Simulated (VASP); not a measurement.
# Sc5WS2 (an interface model) in VASP: single point with r2SCAN+rVV10

Aim: the single point of Sc5WS2 (an interface model) with r2SCAN+rVV10.

Everything below comes from runs of VASP 6.6.1. Logs are shortened: lines on timing, memory, paths and dates and some standing lists are left out, and cuts for length are marked.

## 1. The cell of the first run

The cell holds layers of an interface, 8 atoms: a = 3.170 Å, b = 3.170 Å, c = 30.382 Å, α = 90.00°, β = 90.00°, γ = 120.00°.

## 2. Single point, r2SCAN+rVV10

Input file POSCAR:

```
Sc5WS2
1.0
    3.1699852763      0.0000000000      0.0000000000
   -1.5849926381      2.7452877789      0.0000000000
    0.0000000000      0.0000000000     30.3819366057
Sc S W
5 2 1
Direct
    0.3333333333      0.6666666667      0.2304000594
    0.6666666667      0.3333333333      0.3174080046
    0.3333333333      0.6666666667      0.4062857810
    0.6666666667      0.3333333333      0.4936222506
    0.3333333333      0.6666666667      0.5795905581
    0.3333333333      0.6666666667      0.6666045628
    0.3333333333      0.6666666667      0.7706749758
    0.6666666667      0.3333333333      0.7193670534
```

Input file INCAR.step1:

```
SYSTEM = Sc5WS2
PREC     = Accurate       ! precision mode
ENCUT    = 440            ! plane-wave cutoff, eV
ISMEAR   = 1              ! smearing method
SIGMA    = 0.1            ! smearing width, eV
LREAL    = .False.        ! projectors in reciprocal space
LASPH    = .True.         ! aspherical terms in the spheres
NELM     = 120            ! most SCF steps
LDIPOL   = .True.       
IDIPOL   = 3            
DIPOL    = 0.5 0.5 0.523
NBANDS   = 50             ! bands
GGA      = PE             ! functional
ALGO     = Normal         ! electronic algorithm
EDIFF    = 1E-5           ! SCF threshold, eV
LWAVE    = .True.         ! write WAVECAR
LCHARG   = .False.        ! write CHGCAR
GGA_COMPAT= .False.      
NELMDL   = -8
```

Input file INCAR.step2:

```
SYSTEM = Sc5WS2
PREC     = Accurate       ! precision mode
ENCUT    = 440            ! plane-wave cutoff, eV
EDIFF    = 1E-6           ! SCF threshold, eV
ISMEAR   = 1              ! smearing method
SIGMA    = 0.1            ! smearing width, eV
LREAL    = .False.        ! projectors in reciprocal space
LASPH    = .True.         ! aspherical terms in the spheres
NELM     = 120            ! most SCF steps
ALGO     = Normal         ! electronic algorithm
ISIF     = 2              ! what is computed and relaxed
LWAVE    = .False.        ! write WAVECAR
LCHARG   = .False.        ! write CHGCAR
LDIPOL   = .True.       
IDIPOL   = 3            
DIPOL    = 0.5 0.5 0.523
METAGGA  = R2SCAN         ! meta-GGA
LMIXTAU  = .True.       
LUSE_VDW = .True.       
IVDW_NL  = 2            
BPARAM   = 11.95        
CPARAM   = 0.0093       
NBANDS   = 50             ! bands
ISTART   = 1            
GGA_COMPAT= .False.
```

Input file KPOINTS:

```
regular mesh
0
Gamma
  10 10 1
  0 0 0
```

Potentials or basis: VASP PAW PBE potentials, release 64 (Sc_sv, S, W_sv).

Command:

```console
cat potpaw_PBE.64/Sc_sv/POTCAR potpaw_PBE.64/S/POTCAR potpaw_PBE.64/W_sv/POTCAR > POTCAR
cp INCAR.step1 INCAR
mpirun -np 1 vasp_std > vasp.out
cp INCAR.step2 INCAR
mpirun -np 1 vasp_std > vasp.out
```

OUTCAR:

```text
SYSTEM = Sc5WS2
   PREC = Accurate
   ENCUT = 440
   EDIFF = 1E-6
   ISMEAR = 1
   LREAL = .False.
   LASPH = .True.
   NELM = 120
   ISIF = 2
   METAGGA = R2SCAN
   IVDW_NL = 2
   BPARAM = 11.95
   ISTART = 1

 ion  position               nearest neighbor table
   1  0.333  0.667  0.230-   2 3.22   2 3.22   2 3.22
   2  0.667  0.333  0.317-   1 3.22   1 3.22   1 3.22   3 3.26   3 3.26   3 3.26
   3  0.333  0.667  0.406-   4 3.22   4 3.22   4 3.22   2 3.26   2 3.26   2 3.26
   4  0.667  0.333  0.494-   5 3.19   5 3.19   5 3.19   3 3.22   3 3.22   3 3.22
   5  0.333  0.667  0.580-   6 2.64   4 3.19   4 3.19   4 3.19
   6  0.333  0.667  0.667-   8 2.43   8 2.43   8 2.43   5 2.64
   7  0.333  0.667  0.771-   8 2.40   8 2.40   8 2.40
   8  0.667  0.333  0.719-   7 2.40   7 2.40   7 2.40   6 2.43   6 2.43   6 2.43

  LATTYP: Found a hexagonal cell.
 ALAT       =     3.1699852763
 C/A-ratio  =     9.5842516471

  Lattice vectors:

 A1 = (   3.1699852763,   0.0000000000,   0.0000000000)
 A2 = (  -1.5849926381,   2.7452877789,   0.0000000000)
 A3 = (   0.0000000000,   0.0000000000,  30.3819366057)

Analysis of symmetry for initial positions (statically):
=====================================================================
 Subroutine PRICEL returns:
 Original cell was already a primitive cell.

 Routine SETGRP: Setting up the symmetry group for a
 hexagonal supercell.

 Subroutine GETGRP returns: Found  6 space group operations
 (whereof  6 operations were pure point group operations)
 out of a pool of 24 trial point group operations.

The static configuration has the point symmetry C_3v.

Analysis of symmetry for dynamics (positions and initial velocities):
=====================================================================
 Subroutine PRICEL returns:
 Original cell was already a primitive cell.

 Routine SETGRP: Setting up the symmetry group for a
 hexagonal supercell.

 Subroutine GETGRP returns: Found  6 space group operations
 (whereof  6 operations were pure point group operations)
 out of a pool of 24 trial point group operations.

The dynamic configuration has the point symmetry C_3v.

 Subroutine INISYM returns: Found  6 space group operations
 (whereof  6 operations are pure point group operations),
 and found     1 'primitive' translations

----------------------------------------------------------------------------------------

                                     Primitive cell

  volume of cell :     264.3995

  direct lattice vectors                    reciprocal lattice vectors
     3.169985276  0.000000000  0.000000000     0.315458878  0.182130268  0.000000000
    -1.584992638  2.745287779  0.000000000     0.000000000  0.364260537  0.000000000
     0.000000000  0.000000000 30.381936606     0.000000000  0.000000000  0.032914294

  length of vectors
     3.169985276  3.169985276 30.381936606     0.364260537  0.364260537  0.032914294

  position of ions in fractional coordinates (direct lattice)
     0.333333333  0.666666667  0.230400059
     0.666666667  0.333333333  0.317408005
     0.333333333  0.666666667  0.406285781
     0.666666667  0.333333333  0.493622251
     0.333333333  0.666666667  0.579590558
     0.333333333  0.666666667  0.666604563
     0.333333333  0.666666667  0.770674976
     0.666666667  0.333333333  0.719367053

  ion indices of the primitive-cell ions
   primitive index   ion index
                 1           1
                 2           2
                 3           3
                 4           4
                 5           5
                 6           6
                 7           7
                 8           8

----------------------------------------------------------------------------------------

 KPOINTS: regular mesh

Automatic generation of k-mesh.
 Grid dimensions read from file:
 generate k-points for:   10   10    1

 Generating k-lattice:

  Cartesian coordinates                     Fractional coordinates (reciprocal lattice)
     0.031545888  0.018213027  0.000000000     0.100000000  0.000000000  0.000000000
     0.000000000  0.036426054  0.000000000     0.000000000  0.100000000  0.000000000
     0.000000000  0.000000000  0.032914294     0.000000000  0.000000000  1.000000000

  Length of vectors
     0.036426054  0.036426054  0.032914294

  Shift w.r.t. Gamma in fractional coordinates (k-lattice)
     0.000000000  0.000000000  0.000000000

 Subroutine IBZKPT returns following result:
 ===========================================

 Found     14 irreducible k-points:

 Following reciprocal coordinates:
            Coordinates               Weight
  0.000000  0.000000  0.000000      1.000000
  0.100000 -0.000000  0.000000      6.000000
  0.200000 -0.000000  0.000000      6.000000
  0.300000  0.000000  0.000000      6.000000
  0.400000 -0.000000  0.000000      6.000000
  0.500000  0.000000  0.000000      3.000000
  0.100000  0.100000  0.000000      6.000000
  0.200000  0.100000  0.000000     12.000000
  0.300000  0.100000  0.000000     12.000000
  0.400000  0.100000  0.000000     12.000000
  0.200000  0.200000  0.000000      6.000000
  0.300000  0.200000  0.000000     12.000000
  0.400000  0.200000  0.000000      6.000000
  0.300000  0.300000  0.000000      6.000000
   k-points           NKPTS =     14   k-points in BZ     NKDIM =     14   number of bands    NBANDS=     50
   number of dos      NEDOS =    301   number of ions     NIONS =      8
   total plane-waves  NPLWV = 120960
   dimension x,y,z NGX =    24 NGY =   24 NGZ =  210
   dimension x,y,z NGXF=    48 NGYF=   48 NGZF=  420
   ions per type =               5   2   1
   NGX,Y,Z   is equivalent  to a cutoff of  12.59, 12.59, 11.49 a.u.
   NGXF,Y,Z  is equivalent  to a cutoff of  25.17, 25.17, 22.98 a.u.
 SYSTEM =  Sc5WS2
   PREC   = accura    normal or accurate (medium, high low for compatibility)
   ISTART =      1    job   : 0-new  1-cont  2-samecut
   ICHARG =      0    charge: 1-file 2-atom 10-const
   ISPIN  =      1    spin polarized calculation?
   LNONCOLLINEAR =      F non collinear calculations
   LSORBIT =      F    spin-orbit coupling
   LASPH  =      T    aspherical Exc in radial PAW
   ENCUT  =  440.0 eV  32.34 Ry    5.69 a.u.   5.42  5.42 51.96*2*pi/ulx,y,z
   NELM   =    120;   NELMIN=  2; NELMDL=  0     # of ELM steps
   EDIFF  = 0.1E-05   stopping-criterion for ELM
   LREAL  =      F    real-space projection
   EDIFFG = 0.1E-04   stopping-criterion for IOM
   NSW    =      0    number of steps for IOM
   IBRION =     -1    ionic relax: 0-MD 1-quasi-New 2-CG
   NFREE  =      0    steps in history (QN), initial steepest desc. (CG)
   ISIF   =      2    stress and relaxation
   ISYM   =      2    0-nonsym 1-usesym 2-fastsym
   POTIM  = 0.5000    time-step for ionic-motion
   TEBEG  =    0.0;   TEEND  =   0.0 temperature during run
   PSTRESS=    0.0 pullay stress
   NELECT =      81.0000    total number of electrons
   NUPDOWN=      -1.0000    fix difference up-down
   EMIN   =  10.00;   EMAX   =-10.00  energy-range for DOS
   EFERMI =   0.00;   METHOD = LEGACY
   ISMEAR =     1;   SIGMA  =   0.10  broadening in eV -4-tet -1-fermi 0-gaus
   EFERMI_NEDOS =   21; number of points for ismear=-14 and -15
   IALGO  =     38    algorithm
   IMIX   =      4    mixing-type and parameters
     AMIX     =   0.40;   BMIX     =  1.00
     AMIX_MAG =   1.60;   BMIX_MAG =  1.00
  volume/ion in A,a.u.               =      33.05       223.03
  Fermi-wavevector in a.u.,A,eV,Ry     =   1.103612  2.085524 16.571337  1.217959
  Thomas-Fermi vector in A             =   2.240072
   LORBIT       =      0    0 simple, 1 ext, 2 COOP (PROOUT), +10 PAW based schemes
   METAGGA = R2SCAN    functional components
   LHFCALC =     F    Hartree Fock is set to
   AEXX    =    0.0000 exact exchange contribution
   IVDW_NL    =     2    kernel type
   BPARAM     =11.9500
   IVDW    =     0    specifies the selected vdW correction
   LEPSILON=     F    determine dielectric tensor
   LRPA    =     F    only Hartree local field effects (RPA)
 non-spin polarized calculation
 Methfessel and Paxton  Order N= 1 SIGMA  =   0.10
  energy-cutoff  :      440.00
  volume of cell :      264.40
 maximum number of plane-waves:      5659
 NGX is ok and might be reduce to    24
   NGX = 11   NGY = 11   NGZ =103

 dipolmoment           0.000000      0.000000     -0.054023 electrons x Angstroem

 number of electron      80.9999994 magnetization

 dipolmoment           0.000000      0.000000      0.021019 electrons x Angstroem

 Free energy of the ion-electron system (eV)
  ---------------------------------------------------
  ext. energy  EPLUGINS =         0.00000000
  ---------------------------------------------------
  free energy    TOTEN  =      -123.59052553 eV

  energy without entropy =     -123.58350757  energy(sigma->0) =     -123.58818621

 E-fermi :   2.0674     XC(G=0):  -7.5476

 val. band max:        2.0507021945   @ k =   0.4000   0.2000   0.0000
 cond. band min:       2.0694409446   @ k =   0.3000   0.2000   0.0000
 fundamental gap:      0.0187387502
 Fermi energy:         2.0674066203

 k-point     1 :       0.0000    0.0000    0.0000
  band No.  band energies     occupation
      1     -75.3877      2.00000
      2     -49.7194      2.00000
      3     -49.4425      2.00000
      4     -49.2633      2.00000
      5     -49.2215      2.00000
      6     -49.1563      2.00000
[... 42 lines left out ...]
     49       3.7974     -0.00000
     50       3.8963     -0.00000

 k-point     2 :       0.1000   -0.0000    0.0000
  band No.  band energies     occupation
      1     -75.3857      2.00000
      2     -49.7136      2.00000
      3     -49.4366      2.00000
      4     -49.2568      2.00000
      5     -49.2163      2.00000
      6     -49.1510      2.00000
[... 628 lines left out ...]
 k-point    14 :       0.3000    0.3000    0.0000
  band No.  band energies     occupation
      1     -75.3653      2.00000
      2     -49.6523      2.00000
      3     -49.3734      2.00000
      4     -49.1864      2.00000
      5     -49.1632      2.00000
      6     -49.0949      2.00000
[... 42 lines left out ...]
     49       3.0659     -0.00000
     50       3.1981     -0.00000

------------------------ aborting loop because EDIFF is reached ----------------------------------------

 vacuum level on the upper side and lower side of the slab       (xc-potential included)         0.222        -0.349

  FORCE on cell =-STRESS in cart. coord.  units (eV):
  Direction    XX          YY          ZZ          XY          YZ          ZX
  --------------------------------------------------------------------------------------
  -------------------------------------------------------------------------------------
  Total        3.8451052      3.8451052      0.5573071      0.0000000      0.0000000      0.0000000
  in kB       23.3001241     23.3001241      3.3771052      0.0000000      0.0000000      0.0000000
  external PRESSURE =      16.6591178 kB  Pullay stress =       0.0000000 kB

 VOLUME and BASIS-vectors are now :
 -----------------------------------------------------------------------------
  energy-cutoff  :      440.00
  volume of cell :      264.40
      direct lattice vectors                 reciprocal lattice vectors
     3.169985276  0.000000000  0.000000000     0.315458878  0.182130268  0.000000000
    -1.584992638  2.745287779  0.000000000     0.000000000  0.364260537  0.000000000
     0.000000000  0.000000000 30.381936606     0.000000000  0.000000000  0.032914294

 POSITION                                       TOTAL-FORCE (eV/Angst)
 -----------------------------------------------------------------------------------
     -0.00000      1.83019      7.00000        -0.000000     -0.000000     -0.073296
      1.58499      0.91510      9.64347         0.000000     -0.000000      0.028464
     -0.00000      1.83019     12.34375         0.000000      0.000000      0.001499
      1.58499      0.91510     14.99720        -0.000000      0.000000      0.010149
     -0.00000      1.83019     17.60908        -0.000000      0.000000     -0.021098
     -0.00000      1.83019     20.25274         0.000000     -0.000000      0.046073
     -0.00000      1.83019     23.41460         0.000000     -0.000000      0.049092
      1.58499      0.91510     21.85576        -0.000000     -0.000000     -0.040883
 -----------------------------------------------------------------------------------
    total drift:                                0.000001     -0.000000     -0.000339

  FREE ENERGIE OF THE ION-ELECTRON SYSTEM (eV)
  ---------------------------------------------------
  free  energy   TOTEN  =      -123.5905255331 eV

  energy  without entropy=     -123.5835075749  energy(sigma->0) =     -123.58818621

 vacuum level on the upper side and lower side of the slab         6.488         5.909
```

Wall time 72 min (1 thread of Intel Xeon 8259CL, shared host); peak memory 0.89 GiB.

Results:

- Free energy: -123.5905 eV
- Largest force: 0.073 eV/Å
- Band gap on the k mesh: zero (an odd number of electrons rules out a gap without spin polarisation)

Forces in eV/Å, atoms in the order of the input:
```
Sc   0.000  0.000 -0.073
Sc   0.000  0.000  0.028
Sc   0.000  0.000  0.001
Sc   0.000  0.000  0.010
Sc   0.000  0.000 -0.021
S    0.000  0.000  0.046
S    0.000  0.000  0.049
W    0.000  0.000 -0.041
```

Caveat: the PAW data sets were made with another functional, which shifts forces and pressure a little; spin-orbit coupling is left out, which moves the levels of the heavy elements.
